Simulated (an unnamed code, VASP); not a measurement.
## Au in VASP and in the unnamed code

```xyz
1
Lattice="0.0000 2.2221 1.7333 2.2221 0.0000 1.7333 2.2221 2.2221 0.0000" Properties=species:S:1:pos:R:3 pbc="T T T"
Au    0.0000    0.0000    0.0000
```

Alike in both runs: task single point; functional PBE; k mesh 22 × 22 × 22; occupations gaussian, width 0.15 eV; no spin polarisation.

```csv
,VASP,unnamed code
version,VASP 6.6.1,unnamed code
potentials or method,"VASP PAW PBE potentials, release 64 (Au)","scalar-relativistic, plane waves, PAW"
plane-wave cutoff (eV),520,420
valence electrons in the cell,11,19
```

VASP gave:

```
gap on the k mesh at the Fermi level (eV)                     : none
pressure (GPa)                                                : 7.9
traceless stress, the component that is largest in VASP (GPa) : 0.55
```

Question: What did the unnamed code give for the same quantities?

Answer: gap on the k mesh at the Fermi level (eV): none; pressure (GPa): 8.2; traceless stress, the component that is largest in VASP (GPa): 0.55.

A gap of «none» marks a metal or a gap that the smearing closes. The functional is the same, so the differences come from potentials, cutoffs and numerics. VASP's potentials hold 11 valence electrons a cell and the unnamed code's 19, so a difference there can come from the potentials and not from the codes.

Spin-orbit coupling is off throughout.

Cost of the runs:

- unnamed code: 11 s of wall time on 1 thread of an Arm Neoverse V1, started by `dft run input.yaml --threads 1 --pin off --max-ram 2560MiB --backend cpu --events-out ev --progress --plain --runs-dir out`.

Each time is that of a single run on a shared host, so it is rough. A time includes anything else that the run computed. The unnamed code was a development build.
